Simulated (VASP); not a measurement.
Here is a VASP 6.6.1 calculation.

File POSCAR:

```
BAs
1.0
    3.3826927784      0.0000000000      0.0000000000
    0.0000000000      4.7838500046      0.0000000000
    0.0000000000      0.0000000000     19.3827000000
B As
3 3
Direct
    0.2500000000      0.0882587040      0.4306442592
    0.7500000000      0.6568427770      0.5000000641
    0.2500000000      0.0882592753      0.5693557481
    0.7500000000      0.8798589653      0.4028854367
    0.2500000000      0.4069207316      0.4999999140
    0.7500000000      0.8798595469      0.5971145779
```

File INCAR.step1:

```
SYSTEM = BAs
  PREC = Accurate
  ENCUT = 520
  ISMEAR = -1
  SIGMA = 0.1
  LREAL = .FALSE.
  LASPH = .TRUE.
  NELM = 100
  LDIPOL = .TRUE.
  IDIPOL = 3
  DIPOL = 0.5 0.5 0.500
  NBANDS = 21
  GGA = PE
  ALGO = Normal
  EDIFF = 1E-4
  LWAVE = .TRUE.
  LCHARG = .FALSE.
```

Contents of INCAR.step2:

```
SYSTEM = BAs
  PREC = Accurate
  ENCUT = 520
  EDIFF = 1E-6
  ISMEAR = -1
  SIGMA = 0.1
  LREAL = .FALSE.
  LASPH = .TRUE.
  NELM = 100
  ALGO = Normal
  ISIF = 2
  LWAVE = .FALSE.
  LCHARG = .FALSE.
  LDIPOL = .TRUE.
  IDIPOL = 3
  DIPOL = 0.5 0.5 0.500
  METAGGA = R2SCAN
  LMIXTAU = .TRUE.
  NBANDS = 21
  ISTART = 1
```

KPOINTS

```
regular mesh
0
G
  10 7 1
  0 0 0
```

Potentials or basis: VASP PAW PBE potentials, release 64 (B, As).

Run with:

```bash
$ cat potpaw_PBE.64/B/POTCAR potpaw_PBE.64/As/POTCAR > POTCAR
$ cp INCAR.step1 INCAR
$ mpirun -np 1 vasp_std > vasp.out
$ cp INCAR.step2 INCAR
$ mpirun -np 1 vasp_std > vasp.out
```

Q: Estimate the band gap on the k mesh.

A: Zero (bands 12 and 13 overlap by 0.30 eV).

Q: What does it give for the largest force?

A: 0.039 eV/Å.

Forces on the atoms (eV/Å):
```
B    0.000  0.012 -0.001
B    0.000 -0.009  0.000
B    0.000  0.012  0.001
As   0.000 -0.018 -0.034
As   0.000  0.021  0.000
As   0.000 -0.018  0.034
```

Caveat: the PAW data sets were made with another functional, which shifts forces and pressure a little.

Time and hardware: the r2SCAN single point behind this (6 atoms in its input) took 7.7 min (wall time) on one MPI rank of AMD EPYC 9R45 (Zen 5). The host was shared with other jobs.
